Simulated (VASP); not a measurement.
Runs of VASP 6.6.1 on RaSe. The structure is that of space group P-6m2 (No. 187), or close to it. The cells are those of the table. 

```tsv
cell	k mesh	gap on the mesh (eV)	pressure (GPa)
a = 4.625, b = 4.625, c = 4.220 Å, angles 90.0, 90.0, 120.0°, 2 atoms	6 × 6 × 6	1.72	(a)
a = 5.044, b = 5.044, c = 4.506 Å, angles 90.0, 90.0, 120.0°, 2 atoms	4 × 4 × 4	1.25	(b)
a = 4.673, b = 4.673, c = 4.226 Å, angles 90.0, 90.0, 120.0°, 2 atoms	4 × 4 × 4	1.69	0.0
a = 4.585, b = 4.585, c = 4.207 Å, angles 90.0, 90.0, 120.0°, 2 atoms	6 × 6 × 6	1.73	1.4
a = 4.727, b = 4.727, c = 4.276 Å, angles 90.0, 90.0, 120.0°, 2 atoms	4 × 4 × 4	1.63	(c)
a = 4.653, b = 4.653, c = 4.246 Å, angles 90.0, 90.0, 120.0°, 2 atoms	6 × 6 × 6	1.70	0.1
a = 4.561, b = 4.561, c = 4.185 Å, angles 90.0, 90.0, 120.0°, 2 atoms	6 × 6 × 6	1.73	2.0
a = 4.912, b = 4.912, c = 4.388 Å, angles 90.0, 90.0, 120.0°, 2 atoms	4 × 4 × 4	1.41	-3.2
```

Alike in all rows: task single point; level PBE; potentials or basis VASP PAW PBE potentials, release 64 (Ra_sv, Se); no spin polarisation; cutoff (eV) 500; smearing gaussian 0.05 eV.

Estimate the missing entries.

(a) 0.7; (b) -4.2; (c) -1.0.

Caveats: spin-orbit coupling is left out, which moves the levels of the heavy elements; the cell stands under tension (at least some runs).

A k mesh can miss the band edges, and the runs leave out spin-orbit coupling on Ra, Se.

Time and hardware: 8 timed runs behind this (PBE single point; inputs of 2 atoms) took 27 to 56 s of wall time each (median 40 s), on one MPI rank of Intel Xeon 8259CL. Launch command: `mpirun -np 1 vasp_std > vasp.out`. The hosts were shared with other jobs.
